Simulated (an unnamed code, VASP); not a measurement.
# BAuCl: VASP beside the unnamed code

```
Au Cl B
1.0
     3.46051    0.00005    0.00217
    -1.73021    2.99680    0.00016
     0.00212    0.00141    5.98525
Au Cl B
1 1 1
Cartesian
  1.7317 0.3364 2.8582
  -0.0015 1.3334 -0.5413
  0.0009 1.3350 3.6798
```

Alike in both runs: functional PBE; k mesh 5 × 5 × 5; no spin polarisation.

The unnamed code relaxed the structure, and its values are those at the end. VASP's run is a single point on that final structure, the one shown.

```csv
,VASP,unnamed code
version,VASP 6.6.1,unnamed code
potentials or method,"VASP PAW PBE potentials, release 64 (Au_sv_GW, Cl, B), cutoff 560 eV",PAW plane waves
occupations,"fermi-dirac, width 0.1 eV",fermi-dirac
valence electrons in the cell,29,29
```

```csv
,VASP,unnamed code,unnamed code less VASP
gap on the k mesh at the Fermi level (eV),none,none,-
pressure (GPa),-0.2,0.0,+0.17
rms of the force components (eV/Å),0.033,0.001,-0.0326
```

A gap of «none» marks a metal or a gap that the smearing closes. The unnamed code's warnings: relaxation start displaced.

The k mesh is coarse, so the values compare programs but aren't converged. Spin-orbit coupling is off throughout.

How long it took:

|  | VASP | unnamed code |
| --- | --- | --- |
| wall time | not given | 275 s |
| run on | 1 core | 1 thread |
| processor | AMD EPYC 9R45 (Zen 5) | Arm Neoverse V1 |
| launch command | `mpirun -np 1 vasp_std > vasp.out` | `dft run input.yaml --threads 1 --pin off --max-ram 2560MiB --backend cpu --events-out ev --progress --plain --runs-dir out` |

Each run was timed once on a host shared with other jobs, which can slow it. The unnamed code's time covers its whole relaxation, of 33 steps. The unnamed code was a development build. These times show the scale of the cost.
